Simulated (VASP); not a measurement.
The system is AlN.

```
Al N
1.0
     8.75544    0.00000    0.00000
     0.00000    8.75544    0.00000
     0.00000    0.00000    8.75544
Al N
32 32
Direct
  0.00000 0.00000 0.00000
  0.00000 0.00000 0.50000
  0.00000 0.50000 0.00000
  0.00000 0.50000 0.50000
  0.50000 0.00000 0.00000
  0.50000 0.00000 0.50000
  0.50000 0.50000 0.00000
  0.50000 0.50000 0.50000
  0.25000 0.25000 0.00000
  0.25000 0.25000 0.50000
  0.25000 0.75000 0.00000
  0.25000 0.75000 0.50000
  0.75000 0.25000 0.00000
  0.75000 0.25000 0.50000
  0.75000 0.75000 0.00000
  0.75000 0.75000 0.50000
  0.25000 0.00000 0.25000
  0.25000 0.00000 0.75000
  0.25000 0.50000 0.25000
  0.25000 0.50000 0.75000
  0.75000 0.00000 0.25000
  0.75000 0.00000 0.75000
  0.75000 0.50000 0.25000
  0.75000 0.50000 0.75000
  0.00000 0.25000 0.25000
  0.00000 0.25000 0.75000
  0.00000 0.75000 0.25000
  0.00000 0.75000 0.75000
  0.50000 0.25000 0.25000
  0.50000 0.25000 0.75000
  0.50000 0.75000 0.25000
  0.50000 0.75000 0.75000
  0.12500 0.12500 0.12500
  0.12500 0.12500 0.62500
  0.12500 0.62500 0.12500
  0.12500 0.62500 0.62500
  0.62500 0.12500 0.12500
  0.62500 0.12500 0.62500
  0.62500 0.62500 0.12500
  0.62500 0.62500 0.62500
  0.37500 0.37500 0.12500
  0.37500 0.37500 0.62500
  0.37500 0.87500 0.12500
  0.37500 0.87500 0.62500
  0.87500 0.37500 0.12500
  0.87500 0.37500 0.62500
  0.87500 0.87500 0.12500
  0.87500 0.87500 0.62500
  0.37500 0.12500 0.37500
  0.37500 0.12500 0.87500
  0.37500 0.62500 0.37500
  0.37500 0.62500 0.87500
  0.87500 0.12500 0.37500
  0.87500 0.12500 0.87500
  0.87500 0.62500 0.37500
  0.87500 0.62500 0.87500
  0.12500 0.37500 0.37500
  0.12500 0.37500 0.87500
  0.12500 0.87500 0.37500
  0.12500 0.87500 0.87500
  0.62500 0.37500 0.37500
  0.62500 0.37500 0.87500
  0.62500 0.87500 0.37500
  0.62500 0.87500 0.87500
```

Base run:

| Quantity | Value |
| --- | --- |
| Program | VASP 6.6.1 |
| Functional | r2SCAN |
| Potentials or basis | VASP PAW PBE potentials, release 64 (Al, N) |
| Cutoff | 520 eV |
| k mesh | 1 × 1 × 1, shifted |
| Occupations | fermi-dirac, width 0.05 eV |
| Spin | no spin polarisation |

Its results: band gap on the k mesh 4.86 eV; pressure -1.6 GPa.

The run is repeated on the same cell with these changes: functional from r2SCAN to PBEsol; further incar settings from LREAL = Auto; ALGO = Normal; EDIFF = 1e-06; NBANDS = 166; ISYM = 0 to LREAL = Auto; ALGO = Normal; EDIFF = 1e-07; NBANDS = 166; ISYM = 0. What comes out?

Band gap on the k mesh 4.11 eV; pressure 0.0 GPa.

Caveats: the PAW data sets were made with another functional, which shifts forces and pressure a little; a shifted mesh leaves out Γ, where band edges can lie.

A k mesh can miss the band edges.

Wall time of the runs with 64 atoms in the input: PBEsol single point, 14 min; r2SCAN single point, 33 min. They ran on one MPI rank of Intel Xeon Platinum 8488C (Sapphire Rapids). Launch command: `mpirun -np 1 vasp_std > vasp.out`. This isn't a like-for-like benchmark. The hosts were shared with other jobs, which can slow a run.
